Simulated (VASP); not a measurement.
# Mg (P6_3/mmc) in VASP: relaxation of cell and atoms with PBE+D3(BJ)

Aim: the relaxation of cell and atoms of Mg with PBE+D3(BJ).

All numbers are computed with VASP 6.6.1; they aren't measurements. Logs are shortened: lines on timing, memory, paths and dates and some standing lists are left out, and cuts for length are marked.

### 1 The cell of the first run

The structure is hexagonal, space group P6_3/mmc (No. 194). The conventional cell has a = 3.209 Å, b = 3.209 Å, c = 5.210 Å, α = 90.00°, β = 90.00°, γ = 120.00°. Within 4.2 Å of Mg (site symmetry -6m2) lie 12 Mg at 3.20 to 3.21 Å.

### 2 Relaxation of cell and atoms, PBE+D3(BJ)

File INCAR:

```
ALGO = Normal
EDIFF = 1E-7
EDIFFG = -0.01
ENCUT = 600
GGA = PE
GGA_COMPAT = F
IBRION = 2
ISIF = 3
ISMEAR = -1
IVDW = 12
LASPH = T
LCHARG = F
LREAL = F
LWAVE = F
NELM = 120
NELMIN = 4
NSW = 80
PREC = Accurate
SIGMA = 0.15
```

File KPOINTS:

```
k-points
0
Gamma
  11 11 6
```

File POSCAR:

```
Mg
1.0
    3.2093000000      0.0000000000      0.0000000000
   -1.6046500000      2.7793353300      0.0000000000
    0.0000000000      0.0000000000      5.2103000000
Mg
2
Direct
    0.3333333333      0.6666666667      0.2500000000
    0.6666666667      0.3333333333      0.7500000000
```

Potentials or basis: VASP PAW PBE potentials, release 64 (Mg).

The run is started by

```sh
> cat potpaw_PBE.64/Mg/POTCAR > POTCAR
> mpirun -np 1 vasp_std > vasp.out
```

OUTCAR:

```text
EDIFF = 1E-7
   EDIFFG = -0.01
   ENCUT = 600
   GGA = PE
   IBRION = 2
   ISIF = 3
   ISMEAR = -1
   IVDW = 12
   LASPH = T
   LREAL = F
   NELM = 120
   NELMIN = 4
   NSW = 80
   PREC = Accurate
 IVDW          = 12

 ion  position               nearest neighbor table
   1  0.333  0.667  0.250-   2 3.20   2 3.20   2 3.20   2 3.20   2 3.20   2 3.20
   2  0.667  0.333  0.750-   1 3.20   1 3.20   1 3.20   1 3.20   1 3.20   1 3.20

  LATTYP: Found a hexagonal cell.
 ALAT       =     3.2093000000
 C/A-ratio  =     1.6235004518

  Lattice vectors:

 A1 = (   3.2093000000,   0.0000000000,   0.0000000000)
 A2 = (  -1.6046500000,   2.7793353300,   0.0000000000)
 A3 = (   0.0000000000,   0.0000000000,   5.2103000000)

Analysis of symmetry for initial positions (statically):
=====================================================================
 Subroutine PRICEL returns:
 Original cell was already a primitive cell.

 Routine SETGRP: Setting up the symmetry group for a
 hexagonal supercell.

 Subroutine GETGRP returns: Found 24 space group operations
 (whereof 12 operations were pure point group operations)
 out of a pool of 24 trial point group operations.

The static configuration has the point symmetry D_3d.
 The point group associated with its full space group is D_6h.

Analysis of symmetry for dynamics (positions and initial velocities):
=====================================================================
 Subroutine PRICEL returns:
 Original cell was already a primitive cell.

 Routine SETGRP: Setting up the symmetry group for a
 hexagonal supercell.

 Subroutine GETGRP returns: Found 24 space group operations
 (whereof 12 operations were pure point group operations)
 out of a pool of 24 trial point group operations.

The dynamic configuration has the point symmetry D_3d.
 The point group associated with its full space group is D_6h.

 Subroutine INISYM returns: Found 24 space group operations
 (whereof 12 operations are pure point group operations),
 and found     1 'primitive' translations

----------------------------------------------------------------------------------------

                                     Primitive cell

  volume of cell :      46.4744

  direct lattice vectors                    reciprocal lattice vectors
     3.209300000  0.000000000  0.000000000     0.311594429  0.179899127  0.000000000
    -1.604650000  2.779335330  0.000000000     0.000000000  0.359798254  0.000000000
     0.000000000  0.000000000  5.210300000     0.000000000  0.000000000  0.191927528

  length of vectors
     3.209300000  3.209300001  5.210300000     0.359798255  0.359798254  0.191927528

  position of ions in fractional coordinates (direct lattice)
     0.333333333  0.666666667  0.250000000
     0.666666667  0.333333333  0.750000000

[... 68 lines left out ...]
   ISTART =      0    job   : 0-new  1-cont  2-samecut
   ICHARG =      2    charge: 1-file 2-atom 10-const
   ISPIN  =      1    spin polarized calculation?
   LNONCOLLINEAR =      F non collinear calculations
   LSORBIT =      F    spin-orbit coupling
   LASPH  =      T    aspherical Exc in radial PAW
   ENCUT  =  600.0 eV  44.10 Ry    6.64 a.u.   6.41  6.41 10.41*2*pi/ulx,y,z
   NELM   =    120;   NELMIN=  4; NELMDL= -5     # of ELM steps
   EDIFF  = 0.1E-06   stopping-criterion for ELM
   LREAL  =      F    real-space projection
   EDIFFG = -.1E-01   stopping-criterion for IOM
   NSW    =     80    number of steps for IOM
   IBRION =      2    ionic relax: 0-MD 1-quasi-New 2-CG
   NFREE  =      1    steps in history (QN), initial steepest desc. (CG)
   ISIF   =      3    stress and relaxation
   ISYM   =      2    0-nonsym 1-usesym 2-fastsym
   POTIM  = 0.5000    time-step for ionic-motion
   TEBEG  =    0.0;   TEEND  =   0.0 temperature during run
   PSTRESS=    0.0 pullay stress
   NELECT =       4.0000    total number of electrons
   NUPDOWN=      -1.0000    fix difference up-down
   EMIN   =  10.00;   EMAX   =-10.00  energy-range for DOS
   EFERMI =   0.00;   METHOD = LEGACY
   ISMEAR =    -1;   SIGMA  =   0.15  broadening in eV -4-tet -1-fermi 0-gaus
   EFERMI_NEDOS =   21; number of points for ismear=-14 and -15
   IALGO  =     38    algorithm
   IMIX   =      4    mixing-type and parameters
     AMIX     =   0.40;   BMIX     =  1.00
     AMIX_MAG =   1.60;   BMIX_MAG =  1.00
  volume/ion in A,a.u.               =      23.24       156.81
  Fermi-wavevector in a.u.,A,eV,Ry     =   0.722809  1.365911  7.108401  0.522453
  Thomas-Fermi vector in A             =   1.812866
   LORBIT       =      0    0 simple, 1 ext, 2 COOP (PROOUT), +10 PAW based schemes
   GGA     = PE    functional components
   LHFCALC =     F    Hartree Fock is set to
   AEXX    =    0.0000 exact exchange contribution
   IVDW    =    12    specifies the selected vdW correction
   LEPSILON=     F    determine dielectric tensor
   LRPA    =     F    only Hartree local field effects (RPA)
 conjugate gradient relaxation of ions
 non-spin polarized calculation
  energy-cutoff  :      600.00
  volume of cell :       46.47
 maximum number of plane-waves:      1571
 NGX is ok and might be reduce to    28

--------------------------------------- Ionic step        1  -------------------------------------------

 number of electron       4.0000000 magnetization

 Free energy of the ion-electron system (eV)
  ---------------------------------------------------
  ext. energy  EPLUGINS =         0.00000000
  ---------------------------------------------------
  free energy    TOTEN  =        -3.05079723 eV

  energy without entropy =       -2.99809970  energy(sigma->0) =       -3.02444846

------------------------ aborting loop because EDIFF is reached ----------------------------------------

 Edisp (eV)   -0.56015

 E8    (eV) :    -0.2457
[... 71 lines left out ...]
--------------------------------------- Ionic step        3  -------------------------------------------

 number of electron       4.0000000 magnetization

 Free energy of the ion-electron system (eV)
  ---------------------------------------------------
  ext. energy  EPLUGINS =         0.00000000
  ---------------------------------------------------
  free energy    TOTEN  =        -3.03626340 eV

  energy without entropy =       -2.98754232  energy(sigma->0) =       -3.01190286

 E-fermi :   2.9390     XC(G=0):  -8.6677

 val. band max:        2.8059948056   @ k =   0.1818   0.0909   0.0000
 cond. band min:       3.0030916002   @ k =   0.1818   0.1818   0.0000
 fundamental gap:      0.1970967946
 Fermi energy:         2.9390229186

 k-point     1 :       0.0000    0.0000    0.0000
  band No.  band energies     occupation
      1      -4.2434      2.00000
      2       1.1582      1.99999
      3       1.6988      1.99949
      4      14.2049      0.00000
      5      14.2049      0.00000
      6      14.4360      0.00000
[... 199 lines left out ...]
 k-point    24 :       0.1818    0.0909    0.1667
  band No.  band energies     occupation
      1      -2.9079      2.00000
      2       0.8289      2.00000
      3       4.4651      0.00008
      4       7.7642      0.00000
      5       9.3908      0.00000
      6      11.2996      0.00000

 [... further k-points ...]

------------------------ aborting loop because EDIFF is reached ----------------------------------------

 Edisp (eV)   -0.59995

 E8    (eV) :    -0.2628
[... 25 lines left out ...]
  FREE ENERGIE OF THE ION-ELECTRON SYSTEM (eV)
  ---------------------------------------------------
  free  energy   TOTEN  =        -3.6362095022 eV

  energy  without entropy=       -3.5874884215  energy(sigma->0) =       -3.61184896

 reached required accuracy - stopping structural energy minimisation
```

OSZICAR:

```text
N       E                     dE             d eps       ncg     rms          rms(c)
DAV:   1     0.354243295599E+00    0.35424E+00   -0.13875E+03   768   0.528E+02
DAV:   2    -0.303354018871E+01   -0.33878E+01   -0.32334E+01  1020   0.305E+01
DAV:   3    -0.306416281577E+01   -0.30623E-01   -0.30010E-01  1110   0.355E+00
[... 19 lines left out ...]
DAV:   2    -0.303627479794E+01    0.15263E-04   -0.32960E-05   924   0.490E-02    0.204E-02
DAV:   3    -0.303626391688E+01    0.10881E-04   -0.28767E-06   960   0.150E-02    0.948E-04
DAV:   4    -0.303626363900E+01    0.27788E-06   -0.35060E-08   756   0.158E-03    0.507E-04
DAV:   5    -0.303626338628E+01    0.25272E-06   -0.13886E-08   462   0.897E-04    0.162E-05
DAV:   6    -0.303626340169E+01   -0.15412E-07   -0.42116E-10   444   0.177E-04
   3 F= -.36362095E+01 E0= -.36118490E+01  d E =-.252663E-01
```

Wall time 50 s (1 thread of Intel Xeon 8481C, shared host); peak memory 0.2 GiB.

Results:

| Item | Value |
| --- | --- |
| Free energy | -3.6362 eV |
| Relaxed volume | 21.69 Å³/atom |
| Relaxed cell | a = 3.137 Å, b = 3.137 Å, c = 5.092 Å, α = 90.00°, β = 90.00°, γ = 120.00° |
| Space group after relaxing (to 0.1 Å) | P6_3/mmc (No. 194) |
| Energy gained by relaxing | 12.6 meV/atom |
| Ionic steps | 3 |
| Pressure after relaxing | 0.0 GPa |
| Band gap on the k mesh | zero (bands 2 and 3 overlap by 2.11 eV) |
| Dispersion energy per atom | -0.300 eV |

Step by step:
```
step  energy change (eV)  largest force (eV/Å)  pressure (GPa)  volume (Å³)
   1              0.0000                0.0000           -2.44        46.47
   2             -0.0235                0.0000           -0.69        44.13
   3             -0.0253                0.0000           -0.03        43.39
```

Final structure:
```xyz
2
Lattice="3.1367 0.0000 0.0000 -1.5684 2.7165 0.0000 0.0000 0.0000 5.0919" Properties=species:S:1:pos:R:3 pbc="T T T"
Mg    0.0000    1.8110    1.2730
Mg    1.5684    0.9055    3.8190
```

The gap in the log of VASP goes by the Fermi energy; the results here count the filled bands.